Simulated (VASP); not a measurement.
# Ru (P6_3/mmc) in VASP: notebook, part 2 of 2

VASP 6.6.1.

## 3. Single point, r2SCAN

This run uses another cell than the first one, of 13.49 Å³/atom.

Contents of POSCAR:

```
Ru
1.0
    2.7021436369      0.0000000000      0.0000000000
   -1.3510718184      2.3401250342      0.0000000000
    0.0000000000      0.0000000000      4.2679422937
Ru
2
Direct
    0.6666666667      0.3333333333      0.7500000000
    0.3333333333      0.6666666667      0.2500000000
```

Contents of INCAR.step1:

```
PREC = Accurate ; ENCUT = 620
ISMEAR = -1 ; SIGMA = 0.05
LREAL = False ; LASPH = True
NELM = 120 ; NBANDS = 23
GGA = PE ; ALGO = Normal
EDIFF = 1E-5 ; LWAVE = True
LCHARG = False ; GGA_COMPAT = False
```

Contents of INCAR.step2:

```
PREC = Accurate ; ENCUT = 620
EDIFF = 1E-6 ; ISMEAR = -1
SIGMA = 0.05 ; LREAL = False
LASPH = True ; NELM = 120
ALGO = Normal ; ISIF = 2
LWAVE = False ; LCHARG = True
METAGGA = R2SCAN ; LMIXTAU = True
LELF = True ; LVHAR = True
NBANDS = 23 ; ISTART = 1
GGA_COMPAT = False
```

Contents of KPOINTS:

```
regular mesh
0
Gamma
  11 11 6
```

Potentials or basis: VASP PAW PBE potentials, release 64 (Ru_sv).

Started as:

```bash
> cat potpaw_PBE.64/Ru_sv/POTCAR > POTCAR
> cp INCAR.step1 INCAR
> mpirun -np 1 vasp_std > vasp.out
> cp INCAR.step2 INCAR
> mpirun -np 1 vasp_std > vasp.out
```

OUTCAR:

```text
PREC = Accurate
   ENCUT = 620
   EDIFF = 1E-6
   ISMEAR = -1
   LREAL = False
   LASPH = True
   NELM = 120
   ISIF = 2
   METAGGA = R2SCAN
   ISTART = 1

 ion  position               nearest neighbor table
   1  0.667  0.333  0.750-   2 2.64   2 2.64   2 2.64   2 2.64   2 2.64   2 2.64
   2  0.333  0.667  0.250-   1 2.64   1 2.64   1 2.64   1 2.64   1 2.64   1 2.64

  LATTYP: Found a hexagonal cell.
 ALAT       =     2.7021436369
 C/A-ratio  =     1.5794653679

  Lattice vectors:

 A1 = (   2.7021436369,   0.0000000000,   0.0000000000)
 A2 = (  -1.3510718184,   2.3401250342,   0.0000000000)
 A3 = (   0.0000000000,   0.0000000000,   4.2679422937)

Analysis of symmetry for initial positions (statically):
=====================================================================
 Subroutine PRICEL returns:
 Original cell was already a primitive cell.

 Routine SETGRP: Setting up the symmetry group for a
 hexagonal supercell.

 Subroutine GETGRP returns: Found 24 space group operations
 (whereof 12 operations were pure point group operations)
 out of a pool of 24 trial point group operations.

The static configuration has the point symmetry D_3d.
 The point group associated with its full space group is D_6h.

Analysis of symmetry for dynamics (positions and initial velocities):
=====================================================================
 Subroutine PRICEL returns:
 Original cell was already a primitive cell.

 Routine SETGRP: Setting up the symmetry group for a
 hexagonal supercell.

 Subroutine GETGRP returns: Found 24 space group operations
 (whereof 12 operations were pure point group operations)
 out of a pool of 24 trial point group operations.

The dynamic configuration has the point symmetry D_3d.
[... 112 lines left out ...]
   NUPDOWN=      -1.0000    fix difference up-down
   EMIN   =  10.00;   EMAX   =-10.00  energy-range for DOS
   EFERMI =   0.00;   METHOD = LEGACY
   ISMEAR =    -1;   SIGMA  =   0.05  broadening in eV -4-tet -1-fermi 0-gaus
   EFERMI_NEDOS =   21; number of points for ismear=-14 and -15
   IALGO  =     38    algorithm
   IMIX   =      4    mixing-type and parameters
     AMIX     =   0.40;   BMIX     =  1.00
     AMIX_MAG =   1.60;   BMIX_MAG =  1.00
  volume/ion in A,a.u.               =      13.49        91.06
  Fermi-wavevector in a.u.,A,eV,Ry     =   1.732751  3.274425 40.850484  3.002426
  Thomas-Fermi vector in A             =   2.806868
   LORBIT       =      0    0 simple, 1 ext, 2 COOP (PROOUT), +10 PAW based schemes
   METAGGA = R2SCAN    functional components
   LHFCALC =     F    Hartree Fock is set to
   AEXX    =    0.0000 exact exchange contribution
   IVDW    =     0    specifies the selected vdW correction
   LEPSILON=     F    determine dielectric tensor
   LRPA    =     F    only Hartree local field effects (RPA)
 non-spin polarized calculation
  energy-cutoff  :      620.00
  volume of cell :       26.99
 maximum number of plane-waves:       971
 NGX is ok and might be reduce to    24

 number of electron      31.9999997 magnetization

 Free energy of the ion-electron system (eV)
  ---------------------------------------------------
  ext. energy  EPLUGINS =         0.00000000
  ---------------------------------------------------
  free energy    TOTEN  =       -50.93838830 eV

  energy without entropy =      -50.92250611  energy(sigma->0) =      -50.93044721

 E-fermi :  15.0981     XC(G=0): -15.5825

 val. band max:       15.0723881138   @ k =   0.2727   0.0000   0.0000
 cond. band min:      15.1114671270   @ k =   0.3636   0.0909   0.3333
 fundamental gap:      0.0390790132
 Fermi energy:        15.0980624277

 k-point     1 :       0.0000    0.0000    0.0000
  band No.  band energies     occupation
      1     -60.1822      2.00000
      2     -59.9494      2.00000
      3     -29.9397      2.00000
      4     -28.9164      2.00000
      5     -28.9164      2.00000
      6     -28.7287      2.00000
[... 613 lines left out ...]
     22      30.9614      0.00000
     23      32.4918      0.00000

 [... further k-points ...]

------------------------ aborting loop because EDIFF is reached ----------------------------------------

  FORCE on cell =-STRESS in cart. coord.  units (eV):
  Direction    XX          YY          ZZ          XY          YZ          ZX
  --------------------------------------------------------------------------------------
  -------------------------------------------------------------------------------------
  Total        0.0219259      0.0219259      0.0226402      0.0000000      0.0000000      0.0000000
  in kB        1.3016713      1.3016713      1.3440785      0.0000000      0.0000000      0.0000000
  external PRESSURE =       1.3158070 kB  Pullay stress =       0.0000000 kB

 VOLUME and BASIS-vectors are now :
 -----------------------------------------------------------------------------
  energy-cutoff  :      620.00
  volume of cell :       26.99
      direct lattice vectors                 reciprocal lattice vectors
     2.702143637  0.000000000  0.000000000     0.370076552  0.213663797  0.000000000
    -1.351071818  2.340125034  0.000000000     0.000000000  0.427327594  0.000000000
     0.000000000  0.000000000  4.267942294     0.000000000  0.000000000  0.234304949

 POSITION                                       TOTAL-FORCE (eV/Angst)
 -----------------------------------------------------------------------------------
      1.35107      0.78004      3.20096         0.000000      0.000000      0.000000
     -0.00000      1.56008      1.06699        -0.000000      0.000000      0.000000
 -----------------------------------------------------------------------------------
    total drift:                                0.000000     -0.000000      0.000000

  FREE ENERGIE OF THE ION-ELECTRON SYSTEM (eV)
  ---------------------------------------------------
  free  energy   TOTEN  =       -50.9383883036 eV

  energy  without entropy=      -50.9225061064  energy(sigma->0) =      -50.93044721
```

OSZICAR.step1:

```text
N       E                     dE             d eps       ncg     rms          rms(c)
DAV:   1     0.480316585732E+03    0.48032E+03   -0.23084E+04  2952   0.185E+03
DAV:   2    -0.594222121583E+01   -0.48626E+03   -0.46769E+03  3336   0.580E+02
DAV:   3    -0.196946419521E+02   -0.13752E+02   -0.13491E+02  3540   0.110E+02
DAV:   4    -0.198186058389E+02   -0.12396E+00   -0.12394E+00  3287   0.113E+01
DAV:   5    -0.198204046592E+02   -0.17988E-02   -0.17988E-02  3574   0.132E+00    0.266E+01
DAV:   6    -0.186048316564E+02    0.12156E+01   -0.28557E+00  3182   0.169E+01    0.523E+00
DAV:   7    -0.185503792684E+02    0.54452E-01   -0.15219E-01  3539   0.330E+00    0.112E+00
DAV:   8    -0.185454048483E+02    0.49744E-02   -0.77627E-03  3063   0.107E+00    0.185E-01
DAV:   9    -0.185455119720E+02   -0.10712E-03   -0.22168E-04  4205   0.169E-01    0.310E-02
DAV:  10    -0.185455265673E+02   -0.14595E-04   -0.14118E-05  2341   0.329E-02    0.373E-03
DAV:  11    -0.185455258064E+02    0.76087E-06   -0.10302E-06  1801   0.119E-02
   1 F= -.18545526E+02 E0= -.18537192E+02  d E =-.166672E-01
```

It took 2.7 min on 1 thread of Intel Xeon Platinum 8259CL at 2.50GHz (Skylake/Cascade Lake), shared host; peak memory 0.18 GiB.

What came out:

| Item | Value |
| --- | --- |
| Free energy | -50.9384 eV |
| Pressure | 0.1 GPa |
| Band gap on the k mesh | zero (bands 16 and 17 overlap by 3.24 eV) |

Levels at points of the mesh, in eV from the Fermi level:
```csv
k point,band 13,band 14,band 15,band 16,band 17,band 18,band 19,band 20
"(0.00, 0.00, 0.00)",-2.45,-1.94,-1.94,-1.42,-1.42,1.31,1.31,1.44
"(0.00, 0.00, 0.50)",-2.84,-2.84,-2.76,-2.76,0.64,0.64,0.64,0.64
```

Caveat: the PAW data sets were made with another functional, which shifts forces and pressure a little.

## 4. Single point, r2SCAN50

This run uses another cell than the first one, of 13.57 Å³/atom.

Contents of POSCAR:

```
Ru
1.0
    2.7058000000      0.0000000000      0.0000000000
   -1.3529000000      2.3432915376      0.0000000000
    0.0000000000      0.0000000000      4.2819000000
Ru
2
Direct
    0.6666666667      0.3333333333      0.7500000000
    0.3333333333      0.6666666667      0.2500000000
```

Contents of INCAR.step1:

```
PREC = Accurate
ENCUT = 460
EDIFF = 1E-5
ISMEAR = -1
SIGMA = 0.05
LREAL = F
LASPH = T
NELM = 120
ALGO = Normal
ISIF = 2
LWAVE = T
GGA = PE
NBANDS = 23
GGA_COMPAT = F
```

Contents of INCAR.step2:

```
PREC = Accurate
ENCUT = 460
EDIFF = 1E-6
ISMEAR = -1
SIGMA = 0.05
LREAL = F
LASPH = T
NELM = 120
ALGO = Normal
ISIF = 2
LWAVE = F
LCHARG = T
METAGGA = R2SCAN
LHFCALC = T
AEXX = 0.5
LMIXTAU = T
PRECFOCK = Normal
LELF = T
LVHAR = T
ISTART = 1
NBANDS = 23
GGA_COMPAT = F
```

Contents of KPOINTS:

```
regular mesh
0
Gamma
  6 6 3
```

Potentials or basis: VASP PAW PBE potentials, release 64 (Ru_sv).

Started as:

```bash
> cat potpaw_PBE.64/Ru_sv/POTCAR > POTCAR
> cp INCAR.step1 INCAR
> mpirun -np 1 vasp_std > vasp.out
> cp INCAR.step2 INCAR
> mpirun -np 1 vasp_std > vasp.out
```

OUTCAR:

```text
PREC = Accurate
   ENCUT = 460
   EDIFF = 1E-6
   ISMEAR = -1
   LREAL = F
   LASPH = T
   NELM = 120
   ISIF = 2
   METAGGA = R2SCAN
   LHFCALC = T
   AEXX = 0.5
   PRECFOCK = Normal
   ISTART = 1

 ion  position               nearest neighbor table
   1  0.667  0.333  0.750-   2 2.65   2 2.65   2 2.65   2 2.65   2 2.65   2 2.65
   2  0.333  0.667  0.250-   1 2.65   1 2.65   1 2.65   1 2.65   1 2.65   1 2.65

  LATTYP: Found a hexagonal cell.
 ALAT       =     2.7058000000
 C/A-ratio  =     1.5824894671

  Lattice vectors:

 A1 = (   2.7058000000,   0.0000000000,   0.0000000000)
 A2 = (  -1.3529000000,   2.3432915376,   0.0000000000)
 A3 = (   0.0000000000,   0.0000000000,   4.2819000000)

Analysis of symmetry for initial positions (statically):
=====================================================================
 Subroutine PRICEL returns:
 Original cell was already a primitive cell.
[... 160 lines left out ...]

 Free energy of the ion-electron system (eV)
  ---------------------------------------------------
  ext. energy  EPLUGINS =         0.00000000
  ---------------------------------------------------
  free energy    TOTEN  =       -45.99904966 eV

  energy without entropy =      -45.99904787  energy(sigma->0) =      -45.99904877

 E-fermi :  14.4623     XC(G=0):  -8.6001

 val. band max:       13.9001488070   @ k =   0.1667   0.1667   0.0000
 cond. band min:      15.0249619040   @ k =   0.5000   0.0000   0.3333
 fundamental gap:      1.1248130970
 Fermi energy:        14.4623422085

 k-point     1 :       0.0000    0.0000    0.0000
  band No.  band energies     occupation
      1     -69.3490      2.00000
      2     -69.0676      2.00000
      3     -36.8707      2.00000
      4     -35.5719      2.00000
      5     -35.5719      2.00000
      6     -35.3347      2.00000
[... 353 lines left out ...]
     22      29.8500      0.00000
     23      30.1219      0.00000

------------------------ aborting loop because EDIFF is reached ----------------------------------------

  FORCE on cell =-STRESS in cart. coord.  units (eV):
  Direction    XX          YY          ZZ          XY          YZ          ZX
  --------------------------------------------------------------------------------------
  -------------------------------------------------------------------------------------
  Total       -3.7722377     -3.7722377     -5.8248293      0.0000000     -0.0000000      0.0000000
  in kB     -222.6132951   -222.6132951   -343.7440986      0.0000000     -0.0000000      0.0000000
  external PRESSURE =    -262.9902296 kB  Pullay stress =       0.0000000 kB

 VOLUME and BASIS-vectors are now :
 -----------------------------------------------------------------------------
  energy-cutoff  :      460.00
  volume of cell :       27.15
      direct lattice vectors                 reciprocal lattice vectors
     2.705800000  0.000000000  0.000000000     0.369576465  0.213375072  0.000000000
    -1.352900000  2.343291538  0.000000000     0.000000000  0.426750144  0.000000000
     0.000000000  0.000000000  4.281900000     0.000000000  0.000000000  0.233541185

 POSITION                                       TOTAL-FORCE (eV/Angst)
 -----------------------------------------------------------------------------------
      1.35290      0.78110      3.21143        -0.000000     -0.000000     -0.000000
     -0.00000      1.56219      1.07048         0.000000      0.000000      0.000000
 -----------------------------------------------------------------------------------
    total drift:                               -0.000000      0.000000     -0.000000

  FREE ENERGIE OF THE ION-ELECTRON SYSTEM (eV)
  ---------------------------------------------------
  free  energy   TOTEN  =       -45.9990496575 eV

  energy  without entropy=      -45.9990478730  energy(sigma->0) =      -45.99904877
```

OUTCAR.step1:

```text
PREC = Accurate
   ENCUT = 460
   EDIFF = 1E-5
   ISMEAR = -1
   LREAL = F
[... 576 lines left out ...]
      1.35290      0.78110      3.21143         0.000000      0.000000      0.000000
     -0.00000      1.56219      1.07048        -0.000000      0.000000      0.000000
 -----------------------------------------------------------------------------------
    total drift:                               -0.000000      0.000000     -0.000000

  FREE ENERGIE OF THE ION-ELECTRON SYSTEM (eV)
  ---------------------------------------------------
  free  energy   TOTEN  =       -18.4857596210 eV

  energy  without entropy=      -18.4751126351  energy(sigma->0) =      -18.48043613
```

Run time: 12 min. Hardware: 1 thread of AMD EPYC 9R45 (Zen 5), shared host; peak memory 0.12 GiB.

Results:

| Property | Result |
| --- | --- |
| Free energy | -45.9990 eV |
| Pressure | -26.3 GPa |
| Band gap on the k mesh | zero (bands 16 and 17 overlap by 6.07 eV) |

Caveat: the k points lie up to 0.49 Å⁻¹ apart, too coarse for converged energies and pressures of a metal; the PAW data sets were made with another functional, which shifts forces and pressure a little.

## 5. The runs side by side

| level | cell | k mesh | cutoff (eV) | grid for exact exchange (PRECFOCK) | share of exact exchange | gap on the mesh (eV) | pressure (GPa) |
| --- | --- | --- | --- | --- | --- | --- | --- |
| B3LYP5 | a = 2.651, b = 2.651, c = 4.194 Å, angles 90.0, 90.0, 120.0°, 2 atoms | 6 × 6 × 3 | 420 | Normal | 0.2 | none | 30.1 |
| r2SCAN | a = 2.702, b = 2.702, c = 4.268 Å, angles 90.0, 90.0, 120.0°, 2 atoms | 11 × 11 × 6 | 620 | - | - | none | 0.1 |
| r2SCAN50 | a = 2.706, b = 2.706, c = 4.282 Å, angles 90.0, 90.0, 120.0°, 2 atoms | 6 × 6 × 3 | 460 | Normal | 0.5 | none | -26.3 |

Alike in all rows: task single point; potentials or basis VASP PAW PBE potentials, release 64 (Ru_sv); no spin polarisation; smearing fermi-dirac 0.05 eV.

Caveats: some runs use coarse meshes; the PAW data sets were made with another functional, which shifts forces and pressure a little.

Total energies depend on the potentials used, so only differences within one code and one set of settings carry meaning.

The gap in the log of VASP goes by the Fermi energy; the results here count the filled bands.